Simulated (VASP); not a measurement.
# Au (Im-3m) in VASP: a series of runs

Au is run at these levels: PBE; tasks: single point.

All numbers are computed with VASP 6.6.1; they aren't measurements. Logs are shortened: lines on timing, memory, paths and dates and some standing lists are left out, and cuts for length are marked.

## (1) The cell of the first run

It takes space group Im-3m (No. 229, cubic). Conventional cell: a = 3.149 Å, b = 3.149 Å, c = 3.149 Å, α = 90.00°, β = 90.00°, γ = 90.00°. Au (site symmetry m-3m) has 14 Au at 2.73 to 3.15 Å within 3.6 Å.

This isn't the form of Au at room conditions, which is fcc.

## (2) Single point, PBE

File INCAR:

```
  ALGO = Normal
  EDIFF = 1E-6
  ENCUT = 500
  GGA = PE
  GGA_COMPAT = F
  ISIF = 2
  ISMEAR = 0
  LASPH = T
  LCHARG = F
  LREAL = F
  LWAVE = F
  NBANDS = 12
  NELM = 120
  PREC = Accurate
  SIGMA = 0.1
```

File KPOINTS:

```
k-points
0
Gamma
  20 20 20
```

File POSCAR:

```
Au
1.0
    1.5747018821      1.5747018821      1.5747018821
   -1.5747018821      1.5747018821      1.5747018821
   -1.5747018821     -1.5747018821      1.5747018821
Au
1
Direct
    0.0000000000      0.0000000000      0.0000000000
```

Potentials or basis: VASP PAW PBE potentials, release 64 (Au).

Run with:

```bash
> cat potpaw_PBE.64/Au/POTCAR > POTCAR
> mpirun -np 1 vasp_std > vasp.out
```

OUTCAR:

```text
EDIFF = 1E-6
   ENCUT = 500
   GGA = PE
   ISIF = 2
   ISMEAR = 0
   LASPH = T
   LREAL = F
   NELM = 120
   PREC = Accurate

 ion  position               nearest neighbor table
   1  0.000  0.000  0.000-

  LATTYP: Found a body centered cubic cell.
 ALAT       =     3.1494037642

  Lattice vectors:

 A1 = (   1.5747018821,  -1.5747018821,  -1.5747018821)
 A2 = (   1.5747018821,   1.5747018821,   1.5747018821)
 A3 = (  -1.5747018821,  -1.5747018821,   1.5747018821)

Analysis of symmetry for initial positions (statically):
=====================================================================
 Subroutine PRICEL returns:
 Original cell was already a primitive cell.

 Routine SETGRP: Setting up the symmetry group for a
 body centered cubic supercell.

 Subroutine GETGRP returns: Found 48 space group operations
 (whereof 48 operations were pure point group operations)
 out of a pool of 48 trial point group operations.

The static configuration has the point symmetry O_h .

Analysis of symmetry for dynamics (positions and initial velocities):
=====================================================================
 Subroutine PRICEL returns:
 Original cell was already a primitive cell.

 Routine SETGRP: Setting up the symmetry group for a
 body centered cubic supercell.

 Subroutine GETGRP returns: Found 48 space group operations
 (whereof 48 operations were pure point group operations)
 out of a pool of 48 trial point group operations.

The dynamic configuration has the point symmetry O_h .

 Subroutine INISYM returns: Found 48 space group operations
 (whereof 48 operations are pure point group operations),
 and found     1 'primitive' translations

----------------------------------------------------------------------------------------

                                     Primitive cell

  volume of cell :      15.6191

  direct lattice vectors                    reciprocal lattice vectors
     1.574701882  1.574701882  1.574701882     0.317520418  0.000000000  0.317520418
    -1.574701882  1.574701882  1.574701882    -0.317520418  0.317520418  0.000000000
    -1.574701882 -1.574701882  1.574701882     0.000000000 -0.317520418  0.317520418

  length of vectors
     2.727463667  2.727463667  2.727463667     0.449041682  0.449041682  0.449041682

  position of ions in fractional coordinates (direct lattice)
     0.000000000  0.000000000  0.000000000

  ion indices of the primitive-cell ions
   primitive index   ion index
                 1           1

----------------------------------------------------------------------------------------

 KPOINTS: k-points

Automatic generation of k-mesh.
 Grid dimensions read from file:
 generate k-points for:   20   20   20

 Generating k-lattice:

  Cartesian coordinates                     Fractional coordinates (reciprocal lattice)
     0.015876021  0.000000000  0.015876021     0.050000000  0.000000000  0.000000000
    -0.015876021  0.015876021  0.000000000     0.000000000  0.050000000  0.000000000
     0.000000000 -0.015876021  0.015876021     0.000000000  0.000000000  0.050000000

  Length of vectors
     0.022452084  0.022452084  0.022452084

  Shift w.r.t. Gamma in fractional coordinates (k-lattice)
     0.000000000  0.000000000  0.000000000

 Subroutine IBZKPT returns following result:
 ===========================================

 Found    256 irreducible k-points:

 Following reciprocal coordinates:
            Coordinates               Weight
  0.000000  0.000000  0.000000      1.000000
  0.050000  0.000000  0.000000     12.000000
  0.100000  0.000000  0.000000     12.000000
  0.150000  0.000000  0.000000     12.000000
  0.200000  0.000000  0.000000     12.000000
  0.250000  0.000000  0.000000     12.000000
[... 16 lines left out ...]
  0.300000  0.100000  0.000000     48.000000
  0.350000  0.100000  0.000000     48.000000
 [... further k-points ...]
   k-points           NKPTS =    256   k-points in BZ     NKDIM =    256   number of bands    NBANDS=     12
   number of dos      NEDOS =    301   number of ions     NIONS =      1
   total plane-waves  NPLWV =   8000
   dimension x,y,z NGX =    20 NGY =   20 NGZ =   20
   dimension x,y,z NGXF=    40 NGYF=   40 NGZF=   40
   ions per type =               1
   NGX,Y,Z   is equivalent  to a cutoff of  12.19, 12.19, 12.19 a.u.
   NGXF,Y,Z  is equivalent  to a cutoff of  24.38, 24.38, 24.38 a.u.
 SYSTEM =  unknown system
   PREC   = accura    normal or accurate (medium, high low for compatibility)
   ISTART =      0    job   : 0-new  1-cont  2-samecut
   ICHARG =      2    charge: 1-file 2-atom 10-const
   ISPIN  =      1    spin polarized calculation?
   LNONCOLLINEAR =      F non collinear calculations
   LSORBIT =      F    spin-orbit coupling
   LASPH  =      T    aspherical Exc in radial PAW
   ENCUT  =  500.0 eV  36.75 Ry    6.06 a.u.   4.97  4.97  4.97*2*pi/ulx,y,z
   NELM   =    120;   NELMIN=  2; NELMDL= -5     # of ELM steps
   EDIFF  = 0.1E-05   stopping-criterion for ELM
   LREAL  =      F    real-space projection
   EDIFFG = 0.1E-04   stopping-criterion for IOM
   NSW    =      0    number of steps for IOM
   IBRION =     -1    ionic relax: 0-MD 1-quasi-New 2-CG
   NFREE  =      0    steps in history (QN), initial steepest desc. (CG)
   ISIF   =      2    stress and relaxation
   ISYM   =      2    0-nonsym 1-usesym 2-fastsym
   POTIM  = 0.5000    time-step for ionic-motion
   TEBEG  =    0.0;   TEEND  =   0.0 temperature during run
   PSTRESS=    0.0 pullay stress
   NELECT =      11.0000    total number of electrons
   NUPDOWN=      -1.0000    fix difference up-down
   EMIN   =  10.00;   EMAX   =-10.00  energy-range for DOS
   EFERMI =   0.00;   METHOD = LEGACY
   ISMEAR =     0;   SIGMA  =   0.10  broadening in eV -4-tet -1-fermi 0-gaus
   EFERMI_NEDOS =   21; number of points for ismear=-14 and -15
   IALGO  =     38    algorithm
   IMIX   =      4    mixing-type and parameters
     AMIX     =   0.40;   BMIX     =  1.00
     AMIX_MAG =   1.60;   BMIX_MAG =  1.00
  volume/ion in A,a.u.               =      15.62       105.40
  Fermi-wavevector in a.u.,A,eV,Ry     =   1.456534  2.752451 28.864653  2.121492
  Thomas-Fermi vector in A             =   2.573441
   LORBIT       =      0    0 simple, 1 ext, 2 COOP (PROOUT), +10 PAW based schemes
   GGA     = PE    functional components
   LHFCALC =     F    Hartree Fock is set to
   AEXX    =    0.0000 exact exchange contribution
   IVDW    =     0    specifies the selected vdW correction
   LEPSILON=     F    determine dielectric tensor
   LRPA    =     F    only Hartree local field effects (RPA)
 non-spin polarized calculation
 Gauss-broadening in eV      SIGMA  =   0.10
  energy-cutoff  :      500.00
  volume of cell :       15.62
 maximum number of plane-waves:       420
   NGX =  9   NGY =  9   NGZ =  9

 number of electron      10.9999996 magnetization

 Free energy of the ion-electron system (eV)
  ---------------------------------------------------
  ext. energy  EPLUGINS =         0.00000000
  ---------------------------------------------------
  free energy    TOTEN  =        -3.01421177 eV

  energy without entropy =       -3.01318208  energy(sigma->0) =       -3.01369692

 E-fermi :  11.0149     XC(G=0): -13.2481

 val. band max:       10.9634982497   @ k =   0.4500   0.2500   0.1000
 cond. band min:      11.0692104034   @ k =   0.5000   0.1000   0.0500
 fundamental gap:      0.1057121537
 Fermi energy:        11.0148745204

 k-point     1 :       0.0000    0.0000    0.0000
  band No.  band energies     occupation
      1       0.1974      2.00000
      2       5.6140      2.00000
      3       5.6140      2.00000
      4       5.6140      2.00000
      5       7.8367      2.00000
      6       7.8367      2.00000
      7      27.4945      0.00000
      8      27.4945      0.00000
      9      27.4945      0.00000
     10      37.0168      0.00000
     11      37.0295      0.00000
     12      37.0529      0.00000

 k-point     2 :       0.0500    0.0000    0.0000
  band No.  band energies     occupation
      1       0.2979      2.00000
      2       5.5788      2.00000
      3       5.6162      2.00000
      4       5.6890      2.00000
      5       7.7922      2.00000
      6       7.8391      2.00000
      7      27.5340      0.00000
      8      27.5359      0.00000
      9      27.6329      0.00000
     10      35.2156      0.00000
     11      35.6133      0.00000
     12      36.6884      0.00000

 k-point     3 :       0.1000    0.0000    0.0000
  band No.  band energies     occupation
      1       0.5929      2.00000
      2       5.4780      2.00000
      3       5.6193      2.00000
      4       5.9112      2.00000
      5       7.6795      2.00000
      6       7.8471      2.00000
      7      27.5456      0.00000
      8      27.5908      0.00000
      9      28.0401      0.00000
     10      33.7429      0.00000
     11      33.8903      0.00000
     12      35.7504      0.00000

 k-point     4 :       0.1500    0.0000    0.0000
  band No.  band energies     occupation
      1       1.0590      2.00000
      2       5.3251      2.00000
      3       5.6199      2.00000
      4       6.2712      2.00000
      5       7.5520      2.00000
      6       7.8627      2.00000
      7      27.1257      0.00000
      8      27.4701      0.00000
      9      28.6914      0.00000
     10      32.5173      0.00000
     11      32.8502      0.00000
     12      34.3509      0.00000

 k-point     5 :       0.2000    0.0000    0.0000
  band No.  band energies     occupation
      1       1.6444      2.00000
      2       5.1387      2.00000
      3       5.6406      2.00000
      4       6.7522      2.00000
      5       7.4691      2.00000
      6       7.8878      2.00000
      7      25.8366      0.00000
      8      26.9681      0.00000
      9      29.5474      0.00000
     10      32.0344      0.00000
     11      32.6917      0.00000
     12      32.7624      0.00000
[... 228 lines left out ...]
      1       1.3308      2.00000
      2       5.3361      2.00000
      3       5.4550      2.00000
      4       6.5555      2.00000
      5       7.4546      2.00000
      6       7.9113      2.00000
      7      27.0402      0.00000
      8      27.3789      0.00000
      9      28.5683      0.00000
     10      31.0516      0.00000
     11      32.8830      0.00000
     12      34.8828      0.00000

 k-point    22 :       0.2500    0.1000   -0.0000
  band No.  band energies     occupation
      1       1.9050      2.00000
      2       5.1827      2.00000
      3       5.3997      2.00000
      4       7.0875      2.00000
      5       7.3654      2.00000
      6       7.9652      2.00000
      7      25.8985      0.00000
      8      26.5782      0.00000
      9      29.1302      0.00000
     10      29.8798      0.00000
     11      32.9606      0.00000
     12      35.0398      0.00000

 k-point    23 :       0.3000    0.1000    0.0000
  band No.  band energies     occupation
      1       2.5028      2.00000
      2       4.9925      2.00000
      3       5.4574      2.00000
      4       7.3472      2.00000
      5       7.7245      2.00000
      6       8.0338      2.00000
      7      23.9104      0.00000
      8      25.8230      0.00000
      9      28.6349      0.00000
     10      30.0741      0.00000
     11      33.6698      0.00000
     12      35.0467      0.00000

 k-point    24 :       0.3500    0.1000    0.0000
  band No.  band energies     occupation
      1       2.9579      2.00000
      2       4.8059      2.00000
      3       5.7541      2.00000
      4       7.4153      2.00000
      5       8.0428      2.00000
      6       8.5073      2.00000
      7      21.7329      0.00000
      8      25.0101      0.00000
      9      27.5692      0.00000
     10      30.9988      0.00000
     11      34.4712      0.00000
     12      35.0849      0.00000

 [... further k-points ...]

------------------------ aborting loop because EDIFF is reached ----------------------------------------

  FORCE on cell =-STRESS in cart. coord.  units (eV):
  Direction    XX          YY          ZZ          XY          YZ          ZX
  --------------------------------------------------------------------------------------
  -------------------------------------------------------------------------------------
  Total        2.8822282      2.8822282      2.8822282     -0.0000000      0.0000000     -0.0000000
  in kB      295.6541047    295.6541047    295.6541047     -0.0000000      0.0000000     -0.0000000
  external PRESSURE =     295.6541047 kB  Pullay stress =       0.0000000 kB

 VOLUME and BASIS-vectors are now :
 -----------------------------------------------------------------------------
  energy-cutoff  :      500.00
  volume of cell :       15.62
      direct lattice vectors                 reciprocal lattice vectors
     1.574701882  1.574701882  1.574701882     0.317520418  0.000000000  0.317520418
    -1.574701882  1.574701882  1.574701882    -0.317520418  0.317520418  0.000000000
    -1.574701882 -1.574701882  1.574701882     0.000000000 -0.317520418  0.317520418

 POSITION                                       TOTAL-FORCE (eV/Angst)
 -----------------------------------------------------------------------------------
      0.00000      0.00000      0.00000         0.000000      0.000000     -0.000000
 -----------------------------------------------------------------------------------
    total drift:                               -0.000000      0.000000      0.000000

  FREE ENERGIE OF THE ION-ELECTRON SYSTEM (eV)
  ---------------------------------------------------
  free  energy   TOTEN  =        -3.0142117652 eV

  energy  without entropy=       -3.0131820762  energy(sigma->0) =       -3.01369692
```

Wall time 35 s (1 thread of Intel Xeon (Emerald Rapids), shared host); peak memory 0.16 GiB.

Results:

| Quantity | Value |
| --- | --- |
| Free energy | -3.0142 eV |
| Pressure | 29.6 GPa |
| Band gap on the k mesh | zero (an odd number of electrons rules out a gap without spin polarisation) |

Caveat: the cell stands under pressure; spin-orbit coupling is left out, which moves the levels of the heavy elements.

## (3) Single point, PBE

This run uses another cell than the first one, of 14.93 Å³/atom.

File INCAR:

```
SYSTEM = Au
  PREC = Accurate
  ENCUT = 500
  EDIFF = 1E-6
  ISMEAR = 0
  SIGMA = 0.1
  LREAL = .False.
  LASPH = .True.
  NELM = 120
  ALGO = Normal
  ISIF = 2
  LWAVE = .False.
  LCHARG = .False.
  GGA = PE
  NBANDS = 12
  GGA_COMPAT = .False.
```

File KPOINTS:

```
regular mesh
0
Gamma
  20 20 20
  0 0 0
```

File POSCAR:

```
Au
1.0
    1.5510525746      1.5510525746      1.5510525746
   -1.5510525746      1.5510525746      1.5510525746
   -1.5510525746     -1.5510525746      1.5510525746
Au
1
Direct
    0.0000000000      0.0000000000      0.0000000000
```

Potentials or basis: VASP PAW PBE potentials, release 64 (Au).

Run with:

```bash
> cat potpaw_PBE.64/Au/POTCAR > POTCAR
> mpirun -np 1 vasp_std > vasp.out
```

Wall time 34 s (1 thread of Intel Xeon 8481C, shared host); peak memory 0.16 GiB.

It converged, with:

```yaml
Free_energy: -2.8547 eV
Pressure: 44.5 GPa
Band_gap_on_the_k_mesh: zero (an odd number of electrons rules out a gap without spin polarisation)
```

Levels at points of the mesh, in eV from the Fermi level:
| k point | band 2 | band 3 | band 4 | band 5 | band 6 | band 7 | band 8 | band 9 | band 10 | band 11 |
| --- | --- | --- | --- | --- | --- | --- | --- | --- | --- | --- |
| (0.00, 0.00, 0.00) | -5.69 | -5.69 | -5.69 | -3.31 | -3.31 | 16.43 | 16.43 | 16.43 | 26.56 | 26.56 |
| (0.50, 0.00, 0.00) | -7.06 | -3.46 | -3.02 | -1.31 | -1.24 | 4.45 | 12.36 | 14.91 | 23.61 | 23.99 |
| (0.50, 0.50, 0.50) | -8.19 | -1.81 | -1.81 | -1.81 | 6.45 | 6.45 | 6.45 | 11.48 | 17.63 | 17.63 |

Caveat: the cell stands under pressure; spin-orbit coupling is left out, which moves the levels of the heavy elements.

The gap in the log of VASP goes by the Fermi energy; the results here count the filled bands.